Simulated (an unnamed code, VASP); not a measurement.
One calculation of Li2Se, two programs

File POSCAR:

```
Li2Se
1.0
    0.0000000000      2.9935210574      2.9935210574
    2.9935210574      0.0000000000      2.9935210574
    2.9935210574      2.9935210574      0.0000000000
Se Li
1 2
Direct
    0.0000000000      0.0000000000      0.0000000000
    0.2500000000      0.2500000000      0.2500000000
    0.7500000000      0.7500000000      0.7500000000
```

INCAR.step1

```
SYSTEM = Li2Se
PREC = Accurate
ENCUT = 650
EDIFF = 1E-5
ISMEAR = 0
SIGMA = 0.01
LREAL = .False.
LASPH = .True.
NELM = 120
ALGO = Normal
ISIF = 2
LWAVE = .True.
LCHARG = .False.
GGA = PE
NBANDS = 13
GGA_COMPAT = .False.
```

Contents of INCAR.step2:

```
SYSTEM = Li2Se
PREC = Accurate
ENCUT = 650
EDIFF = 1E-6
ISMEAR = 0
SIGMA = 0.01
LREAL = .False.
LASPH = .True.
NELM = 120
ALGO = Normal
ISIF = 2
LWAVE = .False.
LCHARG = .False.
GGA = PE
LHFCALC = .True.
HFSCREEN = 0.2079
PRECFOCK = Normal
ISTART = 1
NBANDS = 13
GGA_COMPAT = .False.
```

Contents of KPOINTS:

```
regular mesh
0
Gamma
  6 6 6
  0 0 0
```

Input for the unnamed code:

```yaml
crystal:
  lattice:
    - [0.0, 2.9935210574, 2.9935210574]
    - [2.9935210574, 0.0, 2.9935210574]
    - [2.9935210574, 2.9935210574, 0.0]
  atoms:
    - { symbol: Se, position: [0.0, 0.0, 0.0] }
    - { symbol: Li, position: [0.25, 0.25, 0.25] }
    - { symbol: Li, position: [0.75, 0.75, 0.75] }
kpoints:
  mp_grid: { grid: [6, 6, 6] }
  band_path:
    path:
      - [0.0, 0.0, 0.0]
      - [0.5, 0.0, 0.5]
      - [0.625, 0.25, 0.625]
      - [0.375, 0.375, 0.75]
      - [0.5, 0.5, 0.5]
      - [0.5, 0.25, 0.75]
      - [0.0, 0.5, 0.5]
    npoints: 1
hamiltonian:
  xc: hse06
scf:
  occupations: { method: fixed }
  n_extra_bands: 4
output:
  forces: true
  stress: true
  eigenvalues: true
```

Alike in both runs: task single point; functional HSE06; k mesh 6 × 6 × 6; no spin polarisation.

|  | VASP | unnamed code |
| --- | --- | --- |
| version | VASP 6.6.1 | unnamed code |
| potentials or method | VASP PAW PBE potentials, release 64 (Se, Li_sv) | plane waves, PAW |
| plane-wave cutoff (eV) | 650 | 420 |
| occupations | gaussian, width 0.01 eV | fixed |
| valence electrons in the cell | 12 | 22 |

|  | VASP | unnamed code | unnamed code less VASP |
| --- | --- | --- | --- |
| gap on the k mesh at the Fermi level (eV) | 3.83 | 3.82 | -0.009 |
| pressure (GPa) | -0.5 | -0.3 | +0.22 |

VASP's potentials hold 12 valence electrons a cell and the unnamed code's 22, so a difference there can come from the potentials and not from the codes. The unnamed code's warnings: stress exchange threshold loose, stress scf threshold loose.

Cost of the runs:

|  | unnamed code | VASP |
| --- | --- | --- |
| wall time | 65 s | not given |
| run on | 2 threads | 1 core |
| processor | Arm Neoverse V1 | Intel Xeon Platinum 8488C (Sapphire Rapids) |
| launch command | `dft run input.yaml --threads 2 --pin off --max-ram 2211MiB --backend cpu --events-out ev --progress --plain --runs-dir out` | `mpirun -np 1 vasp_std > vasp.out` |

Each time is that of a single run on a shared host, so it is rough. A time includes anything else that the run computed. The unnamed code was a development build. These times show the scale of the cost.
